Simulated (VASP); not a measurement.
# TaSi6O16 (a cell with a defect) in VASP: single point with PBE

Aim: the single point of TaSi6O16 (a cell with a defect) with PBE.

Program: VASP 6.6.1. These are calculated values, not measurements. Logs are shortened: lines on timing, memory, paths and dates and some standing lists are left out, and cuts for length are marked.

## 1. The cell of the first run

The cell holds a defect, 23 atoms: a = 8.726 Å, b = 8.726 Å, c = 7.186 Å, α = 65.69°, β = 65.69°, γ = 48.63°.

## 2. Single point, PBE

The input, INCAR:

```
PREC     = Accurate       # precision mode
ENCUT    = 520            # plane-wave cutoff, eV
EDIFF    = 1E-6           # SCF threshold, eV
ISMEAR   = -1             # smearing method
SIGMA    = 0.01           # smearing width, eV
LREAL    = False          # projectors in reciprocal space
LASPH    = True           # aspherical terms in the spheres
NELM     = 120            # most SCF steps
ALGO     = Normal         # electronic algorithm
ISIF     = 2              # what is computed and relaxed
LWAVE    = False          # write WAVECAR
LCHARG   = True           # write CHGCAR
GGA      = PE             # functional
LELF     = True           # ELF
LVHAR    = True         
NBANDS   = 82             # bands
NELECT   = 134.0        
GGA_COMPAT= False
```

The input, KPOINTS:

```
Automatic mesh
0
Gamma
  1 1 1
  0.25 0.25 0.25
```

The input, POSCAR:

```
TaSi6O16
1.0
    0.0000000000      5.0813926900      7.0944098900
    5.0813926900      0.0000000000      7.0944098900
    5.0813926900      5.0813926900      0.0000000000
Si Ta O
6 1 16
Direct
    0.2490022352      0.2516680466      0.4760123489
    0.7298955927      0.7809956199      0.9209996673
    0.5712613240      0.1700965986      0.6076148407
    0.4173713324      0.8524335041      0.3598929452
    0.9574245251      0.3108487766      0.9003712352
   -0.0257020232      0.0303008035      0.3403710825
    0.5674063786      0.4416911128     -0.2355868831
    0.1787493519      0.2164395593      0.7382700843
    0.5227906127      0.8323524763      0.1193117161
    0.4448127151      0.3141647510      0.7875352708
    0.9213740217      0.9028345858      0.3169109732
    0.4245989754      0.2921911221      0.4388614589
    0.8888313222      0.8006226496      0.9322779784
    0.1877315380      0.9046926455      0.4263465084
    0.8268113987      0.2634343537      0.8494809396
   -0.0003937461      0.1967561736      0.1335720390
    0.5605482228      0.6216938059      0.5014624224
    0.4096456521      0.0134524220      0.4241531453
    0.8151857840      0.5592157465      0.8802032111
    0.3956967029      0.6064355981      0.9416306949
    0.7703453689      0.1851317326      0.5134731267
    0.0637580437      0.4092978934      0.3637228879
    0.6110612308      0.9481679409      0.7205018125
```

Potentials or basis: VASP PAW PBE potentials, release 64 (Si, Ta_pv, O).

Command:

```sh
$ cat potpaw_PBE.64/Si/POTCAR potpaw_PBE.64/Ta_pv/POTCAR potpaw_PBE.64/O/POTCAR > POTCAR
$ mpirun -np 1 vasp_std > vasp.out
```

OUTCAR:

```text
PREC = Accurate
   ENCUT = 520
   EDIFF = 1E-6
   ISMEAR = -1
   LREAL = False
   LASPH = True
   NELM = 120
   ISIF = 2
   GGA = PE
   NELECT = 134.0

 ion  position               nearest neighbor table
   1  0.249  0.252  0.476-  22 1.54  18 1.67   8 1.69  12 1.69   3 2.88   5 3.03   4 3.10
   2  0.730  0.781  0.921-  13 1.54  19 1.66  23 1.67   9 1.68   3 2.93
   3  0.571  0.170  0.608-  23 1.61  12 1.63  21 1.66  10 1.67   6 2.87   1 2.88   2 2.93   7 2.99

   4  0.417  0.852  0.360-  18 1.60   9 1.61  14 1.62  17 1.64   1 3.10   6 3.12   7 3.37
   5  0.957  0.311  0.900-  16 1.61  19 1.61   8 1.61  15 1.64   1 3.03   6 3.09   7 3.24
   6  0.974  0.030  0.340-  11 1.54  16 1.66  14 1.66  21 1.71   3 2.87   5 3.09   4 3.12
   7  0.567  0.442  0.764-  20 1.74  17 1.89  15 1.90  10 1.92  21 2.62   3 2.99   5 3.24   4 3.37

   8  0.179  0.216  0.738-   5 1.61   1 1.69
   9  0.523  0.832  0.119-   4 1.61   2 1.68
  10  0.445  0.314  0.788-   3 1.67   7 1.92
  11  0.921  0.903  0.317-   6 1.54
  12  0.425  0.292  0.439-   3 1.63   1 1.69
  13  0.889  0.801  0.932-   2 1.54
  14  0.188  0.905  0.426-   4 1.62   6 1.66
  15  0.827  0.263  0.849-   5 1.64   7 1.90
  16  1.000  0.197  0.134-   5 1.61   6 1.66
  17  0.561  0.622  0.501-   4 1.64   7 1.89
  18  0.410  0.013  0.424-   4 1.60   1 1.67
  19  0.815  0.559  0.880-   5 1.61   2 1.66
  20  0.396  0.606  0.942-   7 1.74
  21  0.770  0.185  0.513-   3 1.66   6 1.71   7 2.62
  22  0.064  0.409  0.364-   1 1.54
  23  0.611  0.948  0.721-   3 1.61   2 1.67

  LATTYP: Found a body centered tetragonal cell.
 ALAT       =     7.1861744579
 C/A-ratio  =     1.9744608015

  Lattice vectors:

 A1 = (  -5.0813926900,   0.0000000000,   7.0944098900)
 A2 = (   5.0813926900,   0.0000000000,   7.0944098900)
 A3 = (   0.0000000000,   5.0813926900,  -7.0944098900)

Analysis of symmetry for initial positions (statically):
=====================================================================
 Subroutine PRICEL returns:
 Original cell was already a primitive cell.

 Routine SETGRP: Setting up the symmetry group for a
 body centered tetragonal supercell.

 Subroutine GETGRP returns: Found  1 space group operations
 (whereof  1 operations were pure point group operations)
 out of a pool of 16 trial point group operations.

The static configuration has the point symmetry C_1 .

Analysis of symmetry for dynamics (positions and initial velocities):
=====================================================================
 Subroutine PRICEL returns:
 Original cell was already a primitive cell.

 Routine SETGRP: Setting up the symmetry group for a
 body centered tetragonal supercell.

 Subroutine GETGRP returns: Found  1 space group operations
 (whereof  1 operations were pure point group operations)
 out of a pool of 16 trial point group operations.

The dynamic configuration has the point symmetry C_1 .

 Subroutine INISYM returns: Found  1 space group operations
 (whereof  1 operations are pure point group operations),
 and found     1 'primitive' translations

----------------------------------------------------------------------------------------

                                     Primitive cell

  volume of cell :     366.3632

  direct lattice vectors                    reciprocal lattice vectors
     0.000000000  5.081392690  7.094409890    -0.098398221  0.098398221  0.070478025
     5.081392690  0.000000000  7.094409890     0.098398221 -0.098398221  0.070478025
     5.081392690  5.081392690  0.000000000     0.098398221  0.098398221 -0.070478025

  length of vectors
     8.726465685  8.726465685  7.186174458     0.155985806  0.155985806  0.155985806

  position of ions in fractional coordinates (direct lattice)
     0.249002235  0.251668047  0.476012349
     0.729895593  0.780995620  0.920999667
     0.571261324  0.170096599  0.607614841
     0.417371332  0.852433504  0.359892945
     0.957424525  0.310848777  0.900371235
     0.974297977  0.030300803  0.340371082
[... 15 lines left out ...]
     0.063758044  0.409297893  0.363722888
     0.611061231  0.948167941  0.720501812

  ion indices of the primitive-cell ions
   primitive index   ion index
                 1           1
                 2           2
                 3           3
                 4           4
                 5           5
                 6           6
[... 15 lines left out ...]
                22          22
                23          23

----------------------------------------------------------------------------------------

 KPOINTS: Automatic mesh

Automatic generation of k-mesh.
 Grid dimensions read from file:
 generate k-points for:    1    1    1

 Generating k-lattice:

  Cartesian coordinates                     Fractional coordinates (reciprocal lattice)
    -0.098398221  0.098398221  0.070478025     1.000000000  0.000000000  0.000000000
     0.098398221 -0.098398221  0.070478025     0.000000000  1.000000000  0.000000000
     0.098398221  0.098398221 -0.070478025    -0.000000000 -0.000000000  1.000000000

  Length of vectors
     0.155985806  0.155985806  0.155985806

  Shift w.r.t. Gamma in fractional coordinates (k-lattice)
     0.250000000  0.250000000  0.250000000

 Subroutine IBZKPT returns following result:
 ===========================================

 Found      4 irreducible k-points:

 Following reciprocal coordinates:
            Coordinates               Weight
  0.250000  0.250000  0.250000      2.000000
  0.250000 -0.000000  0.000000      2.000000
 -0.000000 -0.000000 -0.250000      2.000000
 -0.000000  0.250000  0.000000      2.000000
   k-points           NKPTS =      4   k-points in BZ     NKDIM =      4   number of bands    NBANDS=     82
   number of dos      NEDOS =    301   number of ions     NIONS =     23
   total plane-waves  NPLWV = 264600
   dimension x,y,z NGX =    70 NGY =   70 NGZ =   54
   dimension x,y,z NGXF=   140 NGYF=  140 NGZF=  108
   ions per type =               6   1  16
   NGX,Y,Z   is equivalent  to a cutoff of  13.34, 13.34, 12.49 a.u.
   NGXF,Y,Z  is equivalent  to a cutoff of  26.67, 26.67, 24.98 a.u.
 SYSTEM =  unknown system
   PREC   = accura    normal or accurate (medium, high low for compatibility)
   ISTART =      0    job   : 0-new  1-cont  2-samecut
   ICHARG =      2    charge: 1-file 2-atom 10-const
   ISPIN  =      1    spin polarized calculation?
   LNONCOLLINEAR =      F non collinear calculations
   LSORBIT =      F    spin-orbit coupling
   LASPH  =      T    aspherical Exc in radial PAW
   ENCUT  =  520.0 eV  38.22 Ry    6.18 a.u.  16.23 16.23 13.36*2*pi/ulx,y,z
   NELM   =    120;   NELMIN=  2; NELMDL= -5     # of ELM steps
   EDIFF  = 0.1E-05   stopping-criterion for ELM
   LREAL  =      F    real-space projection
   EDIFFG = 0.1E-04   stopping-criterion for IOM
   NSW    =      0    number of steps for IOM
   IBRION =     -1    ionic relax: 0-MD 1-quasi-New 2-CG
   NFREE  =      0    steps in history (QN), initial steepest desc. (CG)
   ISIF   =      2    stress and relaxation
   ISYM   =      2    0-nonsym 1-usesym 2-fastsym
   POTIM  = 0.5000    time-step for ionic-motion
   TEBEG  =    0.0;   TEEND  =   0.0 temperature during run
   PSTRESS=    0.0 pullay stress
   NELECT =     134.0000    total number of electrons
   NUPDOWN=      -1.0000    fix difference up-down
   EMIN   =  10.00;   EMAX   =-10.00  energy-range for DOS
   EFERMI =   0.00;   METHOD = LEGACY
   ISMEAR =    -1;   SIGMA  =   0.01  broadening in eV -4-tet -1-fermi 0-gaus
   EFERMI_NEDOS =   21; number of points for ismear=-14 and -15
   IALGO  =     38    algorithm
   IMIX   =      4    mixing-type and parameters
     AMIX     =   0.40;   BMIX     =  1.00
     AMIX_MAG =   1.60;   BMIX_MAG =  1.00
  volume/ion in A,a.u.               =      15.93       107.49
  Fermi-wavevector in a.u.,A,eV,Ry     =   1.170772  2.212439 18.649617  1.370708
  Thomas-Fermi vector in A             =   2.307226
   LORBIT       =      0    0 simple, 1 ext, 2 COOP (PROOUT), +10 PAW based schemes
   GGA     = PE    functional components
   LHFCALC =     F    Hartree Fock is set to
   AEXX    =    0.0000 exact exchange contribution
   IVDW    =     0    specifies the selected vdW correction
   LEPSILON=     F    determine dielectric tensor
   LRPA    =     F    only Hartree local field effects (RPA)
 non-spin polarized calculation
  energy-cutoff  :      520.00
  volume of cell :      366.36
 maximum number of plane-waves:      9873
 NGX is ok and might be reduce to    70
   NGX = 33   NGY = 33   NGZ = 27

 number of electron     133.9999997 magnetization

 Free energy of the ion-electron system (eV)
  ---------------------------------------------------
  ext. energy  EPLUGINS =         0.00000000
  ---------------------------------------------------
  free energy    TOTEN  =      -176.03811506 eV

  energy without entropy =     -176.03811506  energy(sigma->0) =     -176.03811506

 E-fermi :   0.9053     XC(G=0):  -8.3179

 val. band max:        0.6302142149   @ k =   0.2500  -0.0000   0.0000
 cond. band min:       4.2084992707   @ k =   0.2500  -0.0000   0.0000
 fundamental gap:      3.5782850558
 Fermi energy:         0.9053402560

 k-point     1 :       0.2500    0.2500    0.2500
  band No.  band energies     occupation
      1     -34.6437      2.00000
      2     -34.6245      2.00000
      3     -34.5886      2.00000
      4     -20.2641      2.00000
      5     -19.7891      2.00000
      6     -19.6644      2.00000
[... 71 lines left out ...]
     78       8.2384      0.00000
     79       8.3558      0.00000

 k-point     2 :       0.2500   -0.0000    0.0000
  band No.  band energies     occupation
      1     -34.6437      2.00000
      2     -34.6245      2.00000
      3     -34.5886      2.00000
      4     -20.2476      2.00000
      5     -19.8033      2.00000
      6     -19.7340      2.00000
[... 71 lines left out ...]
     78       8.2002      0.00000
     79       8.3044      0.00000

 k-point     3 :      -0.0000   -0.0000   -0.2500
  band No.  band energies     occupation
      1     -34.6437      2.00000
      2     -34.6245      2.00000
      3     -34.5886      2.00000
      4     -20.2539      2.00000
      5     -19.8266      2.00000
      6     -19.6887      2.00000
[... 71 lines left out ...]
     78       8.1765      0.00000
     79       8.3318      0.00000

 k-point     4 :      -0.0000    0.2500    0.0000
  band No.  band energies     occupation
      1     -34.6437      2.00000
      2     -34.6245      2.00000
      3     -34.5886      2.00000
      4     -20.2687      2.00000
      5     -19.7573      2.00000
      6     -19.6738      2.00000
[... 71 lines left out ...]
     78       8.2093      0.00000
     79       8.3292      0.00000
 [bands above 79 left out]

------------------------ aborting loop because EDIFF is reached ----------------------------------------

  FORCE on cell =-STRESS in cart. coord.  units (eV):
  Direction    XX          YY          ZZ          XY          YZ          ZX
  --------------------------------------------------------------------------------------
  -------------------------------------------------------------------------------------
  Total       21.6981581     27.3190569     24.9247738      0.4246386     -0.4181888      1.7709153
  in kB       94.8902658    119.4715493    109.0008836      1.8570274     -1.8288209      7.7445572
  external PRESSURE =     107.7875662 kB  Pullay stress =       0.0000000 kB

 VOLUME and BASIS-vectors are now :
 -----------------------------------------------------------------------------
  energy-cutoff  :      520.00
  volume of cell :      366.36
      direct lattice vectors                 reciprocal lattice vectors
     0.000000000  5.081392690  7.094409890    -0.098398221  0.098398221  0.070478025
     5.081392690  0.000000000  7.094409890     0.098398221 -0.098398221  0.070478025
     5.081392690  5.081392690  0.000000000     0.098398221  0.098398221 -0.070478025

 POSITION                                       TOTAL-FORCE (eV/Angst)
 -----------------------------------------------------------------------------------
      3.69763      3.68408      3.55196        -0.025286      0.135898      0.047650
      8.64851      8.38885     10.71888        -0.041854     -0.093277     -0.158546
      3.95186      5.99033      5.25950        -0.014536     -0.033199     -0.001949
      6.16031      3.94959      9.00852        -0.026072      0.040647     -0.004490
      6.15468      9.44019      8.99765         0.008051      0.000982      0.003951
      1.88353      6.68035      7.12704         0.084122      0.067676      0.125011
[... 15 lines left out ...]
      3.92802      2.17220      3.35605         0.021003     -0.150713     -0.023256
      8.47917      6.76619     11.06181         0.001614      0.028932     -0.023419
 -----------------------------------------------------------------------------------
    total drift:                               -0.000728     -0.000373     -0.002431

  FREE ENERGIE OF THE ION-ELECTRON SYSTEM (eV)
  ---------------------------------------------------
  free  energy   TOTEN  =      -176.0381150633 eV

  energy  without entropy=     -176.0381150633  energy(sigma->0) =     -176.03811506
```

Wall time 4.6 min (1 thread of Intel Xeon (Emerald Rapids), shared host); peak memory 0.62 GiB.

What came out:

```
Free energy   : -176.0381 eV
Largest force : 0.448 eV/Å
```

Forces in eV/Å, atoms in the order of the input:
```
Si  -0.025  0.136  0.048
Si  -0.042 -0.093 -0.159
Si  -0.015 -0.033 -0.002
Si  -0.026  0.041 -0.004
Si   0.008  0.001  0.004
Si   0.084  0.068  0.125
Ta  -0.353 -0.021  0.010
O   -0.036 -0.005  0.024
O   -0.033  0.001  0.026
O    0.010 -0.021 -0.105
O   -0.066 -0.034 -0.118
O   -0.004 -0.015 -0.019
O   -0.001  0.084  0.130
O    0.010 -0.041 -0.022
O   -0.017  0.098  0.037
O    0.013  0.023 -0.030
O   -0.025 -0.068  0.050
O    0.043 -0.020  0.034
O    0.031 -0.006  0.018
O    0.448  0.019 -0.019
O   -0.027  0.008  0.020
O    0.021 -0.151 -0.023
O    0.002  0.029 -0.023
```

Caveat: the cell carries a net charge on a neutralising background, which shifts energy and pressure; the cell is charged against a uniform background, so pressure and absolute levels hang on convention; spin-orbit coupling is left out, which moves the levels of the heavy elements.
